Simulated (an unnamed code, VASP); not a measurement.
# TiSi2: VASP beside the unnamed code

The input INCAR:

```
SYSTEM = TiSi2
ALGO = Normal ; EDIFF = 1E-6
ENCUT = 520 ; GGA = PE
ISIF = 2 ; ISMEAR = -1
LASPH = .TRUE. ; LCHARG = .FALSE.
LREAL = .FALSE. ; LWAVE = .FALSE.
NBANDS = 29 ; NELM = 60
PREC = Accurate ; SIGMA = 0.08
```

KPOINTS

```
k-points
0
G
  8 8 8
  0 0 0
```

File POSCAR:

```
TiSi2
1.0
    0.0000000000      4.0356400000      4.2615000000
    2.3387700000      0.0000000000      4.2615000000
    2.3387700000      4.0356400000      0.0000000000
Ti Si
2 4
Direct
    0.7500000000      0.7500000000      0.7500000000
    0.5000000000      0.5000000000      0.5000000000
    0.0830000000      0.4170000000      0.0830000000
    0.4170000000      0.0830000000      0.4170000000
    0.1670000000      0.8330000000      0.1670000000
    0.8330000000      0.1670000000      0.8330000000
```

Input for the unnamed code:

```yaml
crystal:
  lattice:
    - [0.0, 4.03564, 4.2615]
    - [2.33877, 0.0, 4.2615]
    - [2.33877, 4.03564, 0.0]
  atoms:
    - { symbol: Ti, position: [0.75, 0.75, 0.75] }
    - { symbol: Ti, position: [0.5, 0.5, 0.5] }
    - { symbol: Si, position: [0.083, 0.417, 0.083] }
    - { symbol: Si, position: [0.417, 0.083, 0.417] }
    - { symbol: Si, position: [0.167, 0.833, 0.167] }
    - { symbol: Si, position: [0.833, 0.167, 0.833] }
kpoints:
  mp_grid: { grid: [8, 8, 8] }
  band_path:
    path:
      - [0.0, 0.0, 0.0]
      - [0.5, 0.0, 0.5]
      - [1.0, 0.5, 0.5]
      - [0.5, 0.5, 0.0]
      - [0.0, 0.0, 0.0]
      - [0.0, 0.409262582, 0.409262582]
      - [1.0, 0.590737418, 0.590737418]
      - [1.0, 0.5, 0.5]
      - [0.5, 0.0, 0.5]
    npoints: 5
scf:
  occupations: { method: fermi_dirac, width: 0.08 }
hamiltonian:
  xc: pbe
  pseudopotentials: { kind: all_electron, lapw: { basis_error: 0.0005 } }
output:
  forces: true
  stress: true
  eigenvalues: true
```

Change from the starting cell: equal xx and yy strain of -2 %.

Alike in both runs: task single point; functional PBE; k mesh 8 × 8 × 8; occupations fermi-dirac, width 0.08 eV; no spin polarisation.

|  | VASP | unnamed code |
| --- | --- | --- |
| version | VASP 6.6.1 | unnamed code |
| potentials or method | VASP PAW PBE potentials, release 64 (Ti_sv, Si), cutoff 520 eV | all-electron LAPW, scalar-relativistic |

The unnamed code gave:

- pressure (GPa): 8.5
- traceless stress, the component that is largest in VASP (GPa): -4.21
- rms of the force components (eV/Å): 0.116

Estimate VASP's values.

pressure (GPa): 8.5; traceless stress, the component that is largest in VASP (GPa): -4.20; rms of the force components (eV/Å): 0.116.

Atom by atom the forces differ by 0.000 eV/Å (rms over components). The unnamed code ran all-electron here, and VASP with PAW potentials.

Run times:

- unnamed code: 41 s of wall time on 2 threads of an AMD EPYC 7B13 (Zen 3), started by `dft run input.yaml --threads 2 --pin off --max-ram 6144MiB --backend cpu --events-out ev --progress --plain --runs-dir out`.

Each time is that of a single run on a host shared with other jobs, which can slow it. A run may also have computed things that aren't shown. The unnamed code was a development build.
